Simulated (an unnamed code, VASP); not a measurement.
**One calculation of B2Ru3, two programs**

```xyz
5
Lattice="2.9356 0.0000 0.0000 -1.4678 2.5423 0.0000 0.0000 0.0000 7.4485" Properties=species:S:1:pos:R:3 pbc="T T T"
B     1.4678    0.8474    6.0383
B     0.0000    1.6949    1.4101
Ru    1.4678    0.8474    2.6543
Ru    0.0000    1.6949    4.7942
Ru    0.0000    0.0000    0.0000
```

Change from the starting cell: species swapped into the Ga3Ni2 type (P-3m1, No. 164).

Alike in both runs: task relaxation of cell and atoms; functional PBE; k mesh 12 × 12 × 6; occupations gaussian, width 0.1 eV; no spin polarisation.

|  | VASP | unnamed code |
| --- | --- | --- |
| version | VASP 6.6.1 | unnamed code |
| potentials or method | VASP PAW PBE potentials, release 64 (B, Ru_pv) | scalar-relativistic, plane waves, PAW |
| plane-wave cutoff (eV) | 600 | 420 |
| valence electrons in the cell | 48 | 54 |

|  | VASP | unnamed code | unnamed code less VASP |
| --- | --- | --- | --- |
| gap on the k mesh at the Fermi level, each at its own relaxed structure (eV) | none | none | - |
| relaxed volume (Å³/atom) | 11.09 | 11.09 | +0.001 |
| relaxed length of the cell vector where the two differ most in proportion (Å) | 2.914 | 2.914 | +0.0001 |

A gap of «none» marks a metal or a gap that the smearing closes. VASP's potentials hold 48 valence electrons a cell and the unnamed code's 54, so a difference there can come from the potentials and not from the codes.

Time and hardware:

- unnamed code: 126 s of wall time on 1 thread of an Intel Xeon at 2.7 GHz, started by `dft run input.yaml --threads 1 --pin off --max-ram 2560MiB --backend cpu --events-out ev --progress --plain --runs-dir out`.

Each run was timed once on a host shared with other jobs, which can slow it. The unnamed code's time covers its whole relaxation, of 7 steps. The unnamed code was a development build.
